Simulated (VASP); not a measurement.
The system is Cu.

```
CELL_PARAMETERS angstrom
2.56000 0.00000 0.00000
-1.28000 2.21703 0.00000
0.00000 0.00000 4.18048
ATOMIC_POSITIONS crystal
Cu 0.33333 0.66667 0.25000
Cu 0.66667 0.33333 0.75000
```

This isn't the form of Cu at room conditions, which is fcc.

| Item | Value |
| --- | --- |
| Program | VASP 6.6.1 |
| Task | relaxation of cell and atoms |
| Functional | LDA |
| Potentials or basis | VASP PAW LDA potentials, release 64 (Cu) |
| Cutoff | 600 eV |
| k mesh | 10 × 10 × 6 |
| Occupations | gaussian, width 0.1 eV |
| Spin | no spin polarisation |

At the start: pressure -11.7 GPa; volume 11.86 Å³/atom.

Problem. Where does the relaxation end?

Solution. Over 7 steps the energy falls by 36.1 meV/atom and the volume is 10.95 Å³/atom (-7.7 %); space group P6_3/mmc (No. 194, to 0.1 Å) before and after.

The path:
```tsv
step	energy change (eV)	largest force (eV/Å)	pressure (GPa)	volume (Å³)
1	0.0000	0.0000	-11.75	23.73
2	-0.0399	0.0000	10.23	20.86
3	-0.0720	0.0000	-0.01	21.93
4	-0.0720	0.0000	0.24	21.89
5	-0.0722	0.0000	0.32	21.89
6	-0.0723	0.0000	0.36	21.89
7	-0.0723	0.0000	0.24	21.89
```

Final structure:
```
Cu
1.0
     2.49909    0.00000    0.00000
    -1.24955    2.16428    0.00000
     0.00000    0.00000    4.04745
Cu
2
Direct
  0.33333 0.66667 0.25000
  0.66667 0.33333 0.75000
```

Time and hardware: the LDA cell relaxation behind this (2 atoms in its input) took 52 s (wall time) on one MPI rank of Intel Xeon 8481C. Launch command: `mpirun -np 1 vasp_std > vasp.out`. The host was shared, so the time is rough.
